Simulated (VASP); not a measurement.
ZnCu, 2 atoms in the cell. Symmetry: Pm-3m, No. 221, cubic system. Conventional cell: a = 2.945 Å, b = 2.945 Å, c = 2.945 Å, α = 90.00°, β = 90.00°, γ = 90.00°. Within 3.4 Å of Zn (site symmetry m-3m) lie 8 Cu at 2.55 Å and 6 Zn at 2.94 Å. Within 3.4 Å of Cu (site symmetry m-3m) lie 8 Zn at 2.55 Å and 6 Cu at 2.94 Å. 

```yaml
Program: VASP 6.6.1
Task: single point
Functional: PBE
Potentials_or_basis: VASP PAW PBE potentials, release 64 (Zn, Cu)
Cutoff: 600 eV
k_mesh: 8 × 8 × 8
Occupations: methfessel-paxton, width 0.05 eV
Spin: no spin polarisation
Dipole_correction: no
Further_INCAR_settings: ALGO = Normal; EDIFF = 1e-06; NBANDS = 18
```

Potentials or basis: VASP PAW PBE potentials, release 64 (Zn, Cu).

Launch:

```sh
$ cat potpaw_PBE.64/Zn/POTCAR potpaw_PBE.64/Cu/POTCAR > POTCAR
$ mpirun -np 1 vasp_std > vasp.out
```

Hardware: 1 thread of AMD EPYC 7R13 Processor (Zen 3) (shared host).

Problem. How long does it take, and how much memory?

Solution. It took 12 s on 1 thread of AMD EPYC 7R13 Processor (Zen 3), on a shared host, peak memory 0.12 GiB. Counts: scf iterations 13, k points 35.
